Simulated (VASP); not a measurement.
# Pt (Fm-3m) in VASP: further runs, part 2 of 2

VASP 6.6.1.

### 4 Single point, PBE

This run uses another cell than the first one, of 15.61 Å³/atom.

Input file INCAR:

```
PREC     = Accurate       # precision mode
ENCUT    = 500            # plane-wave cutoff, eV
EDIFF    = 1E-6           # SCF threshold, eV
ISMEAR   = 0              # smearing method
SIGMA    = 0.1            # smearing width, eV
LREAL    = False          # projectors in reciprocal space
LASPH    = True           # aspherical terms in the spheres
NELM     = 120            # most SCF steps
ALGO     = Normal         # electronic algorithm
ISIF     = 2              # what is computed and relaxed
LWAVE    = False          # write WAVECAR
LCHARG   = True           # write CHGCAR
GGA      = PE             # functional
LELF     = True           # ELF
LVHAR    = True         
NBANDS   = 11             # bands
GGA_COMPAT= False
```

Input file KPOINTS:

```
Automatic mesh
0
Gamma
  8 8 8
```

Input file POSCAR:

```
Pt
1.0
    0.0000000000      1.9836407433      1.9836407433
    1.9836407433      0.0000000000      1.9836407433
    1.9836407433      1.9836407433      0.0000000000
Pt
1
Direct
    0.0000000000      0.0000000000      0.0000000000
```

Potentials or basis: VASP PAW PBE potentials, release 64 (Pt).

Started as:

```console
> cat potpaw_PBE.64/Pt/POTCAR > POTCAR
> mpirun -np 1 vasp_std > vasp.out
```

OUTCAR:

```text
PREC = Accurate
   ENCUT = 500
   EDIFF = 1E-6
   ISMEAR = 0
   LREAL = False
   LASPH = True
   NELM = 120
   ISIF = 2
   GGA = PE

 ion  position               nearest neighbor table
   1  0.000  0.000  0.000-

  LATTYP: Found a face centered cubic cell.
 ALAT       =     3.9672814866

  Lattice vectors:

 A1 = (   0.0000000000,   1.9836407433,   1.9836407433)
 A2 = (   1.9836407433,   0.0000000000,   1.9836407433)
 A3 = (   1.9836407433,   1.9836407433,   0.0000000000)

Analysis of symmetry for initial positions (statically):
=====================================================================
 Subroutine PRICEL returns:
 Original cell was already a primitive cell.

 Routine SETGRP: Setting up the symmetry group for a
 face centered cubic supercell.

 Subroutine GETGRP returns: Found 48 space group operations
 (whereof 48 operations were pure point group operations)
 out of a pool of 48 trial point group operations.

The static configuration has the point symmetry O_h .

Analysis of symmetry for dynamics (positions and initial velocities):
[... 166 lines left out ...]
      1       0.7796      2.00000
      2       7.0013      2.00000
      3       7.0013      2.00000
      4       7.0013      2.00000
      5       9.0305      2.00000
      6       9.0305      2.00000
      7      25.3484      0.00000
      8      30.1171      0.00000
      9      30.1171      0.00000
     10      30.1171      0.00000
     11      35.3454      0.00000
[... 309 lines left out ...]
 k-point    24 :      -0.3750    0.2500    0.1250
  band No.  band energies     occupation
      1       4.8552      2.00000
      2       6.0437      2.00000
      3       7.3393      2.00000
      4       8.0479      2.00000
      5      10.3919      1.96334
      6      14.9342      0.00000
      7      15.9020      0.00000
      8      25.0036      0.00000
      9      25.4948      0.00000
     10      29.5812      0.00000
     11      36.4234      0.00000

 [... further k-points ...]

------------------------ aborting loop because EDIFF is reached ----------------------------------------

  FORCE on cell =-STRESS in cart. coord.  units (eV):
  Direction    XX          YY          ZZ          XY          YZ          ZX
  --------------------------------------------------------------------------------------
  -------------------------------------------------------------------------------------
  Total       -0.0602303     -0.0602303     -0.0602303      0.0000000     -0.0000000      0.0000000
  in kB       -6.1816762     -6.1816762     -6.1816762      0.0000000     -0.0000000      0.0000000
  external PRESSURE =      -6.1816762 kB  Pullay stress =       0.0000000 kB

 VOLUME and BASIS-vectors are now :
 -----------------------------------------------------------------------------
  energy-cutoff  :      500.00
  volume of cell :       15.61
      direct lattice vectors                 reciprocal lattice vectors
     0.000000000  1.983640743  1.983640743    -0.252061772  0.252061772  0.252061772
     1.983640743  0.000000000  1.983640743     0.252061772 -0.252061772  0.252061772
     1.983640743  1.983640743  0.000000000     0.252061772  0.252061772 -0.252061772

 POSITION                                       TOTAL-FORCE (eV/Angst)
 -----------------------------------------------------------------------------------
      0.00000      0.00000      0.00000         0.000000     -0.000000     -0.000000
 -----------------------------------------------------------------------------------
    total drift:                                0.000000      0.000000     -0.000000

  FREE ENERGIE OF THE ION-ELECTRON SYSTEM (eV)
  ---------------------------------------------------
  free  energy   TOTEN  =        -6.0865533976 eV

  energy  without entropy=       -6.0770245848  energy(sigma->0) =       -6.08178899
```

OSZICAR:

```text
N       E                     dE             d eps       ncg     rms          rms(c)
DAV:   1     0.376714967656E+02    0.37671E+02   -0.50921E+03   654   0.810E+02
DAV:   2    -0.596296227364E+01   -0.43634E+02   -0.41935E+02   753   0.172E+02
DAV:   3    -0.648626357339E+01   -0.52330E+00   -0.51928E+00   731   0.180E+01
DAV:   4    -0.648824756127E+01   -0.19840E-02   -0.19839E-02   719   0.130E+00
DAV:   5    -0.648826412548E+01   -0.16564E-04   -0.16564E-04   758   0.111E-01    0.116E+01
DAV:   6    -0.612927063010E+01    0.35899E+00   -0.82598E-01   671   0.727E+00    0.610E+00
DAV:   7    -0.608992773077E+01    0.39343E-01   -0.14692E-01   725   0.301E+00    0.242E+00
DAV:   8    -0.608679507254E+01    0.31327E-02   -0.51288E-03   668   0.610E-01    0.621E-01
DAV:   9    -0.608655195211E+01    0.24312E-03   -0.12817E-04   710   0.998E-02    0.634E-02
DAV:  10    -0.608655358683E+01   -0.16347E-05   -0.41590E-06   784   0.163E-02    0.685E-03
DAV:  11    -0.608655339761E+01    0.18923E-06   -0.35038E-08   397   0.180E-03
   1 F= -.60865534E+01 E0= -.60817890E+01  d E =-.952881E-02
```

stdout:

```text
POSCAR found type information on POSCAR Pt
 POSCAR found :  1 types and       1 ions
 scaLAPACK will be used
 LDA part: xc-table for (Slater+PW92), standard interpolation
 POSCAR, INCAR and KPOINTS ok, starting setup
 FFT: planning ... GRIDC
 FFT: planning ... GRID_SOFT
 FFT: planning ... GRID
 WAVECAR not read
 entering main loop
```

Run time: 5.4 s. Hardware: 1 thread of Intel Xeon 8481C, shared host; peak memory 0.12 GiB.

What came out:

| Quantity | Value |
| --- | --- |
| Free energy | -6.0866 eV |
| Pressure | -0.6 GPa |
| Band gap on the k mesh | zero (bands 5 and 6 overlap by 2.09 eV) |

Levels at points of the mesh, in eV from the Fermi level:
```
           k point  band 3  band 4  band 5  band 6  band 7  band 8
(0.00, 0.00, 0.00)   -3.54   -3.54   -1.51   -1.51   14.81   19.58
(0.50, 0.00, 0.00)   -3.60   -0.26    0.07    0.07    5.63   14.37
(0.50, 0.50, 0.00)    0.03    0.49    0.49    1.92    8.56   11.36
```

Caveat: spin-orbit coupling is left out, which moves the levels of the heavy elements.

### 5 Overview

| task | cell | k mesh | gap on the mesh (eV) | pressure (GPa) |
| --- | --- | --- | --- | --- |
| single point | a = 2.807 Å, angles 60.0°, 1 atom | 18 × 18 × 18 | none | -0.5 |
| relaxation of cell and atoms | relaxed from a = 2.805 Å, angles 60.0°, 1 atom | 18 × 18 × 18 | none | 0.0 |
| single point | a = 2.805 Å, angles 60.0°, 1 atom | 8 × 8 × 8 | none | -0.6 |

Alike in all rows: level PBE; potentials or basis VASP PAW PBE potentials, release 64 (Pt); no spin polarisation; cutoff (eV) 500; smearing gaussian 0.1 eV.

Caveats: spin-orbit coupling is left out, which moves the levels of the heavy elements.

Total energies depend on the potentials used, so only differences within one code and one set of settings carry meaning.
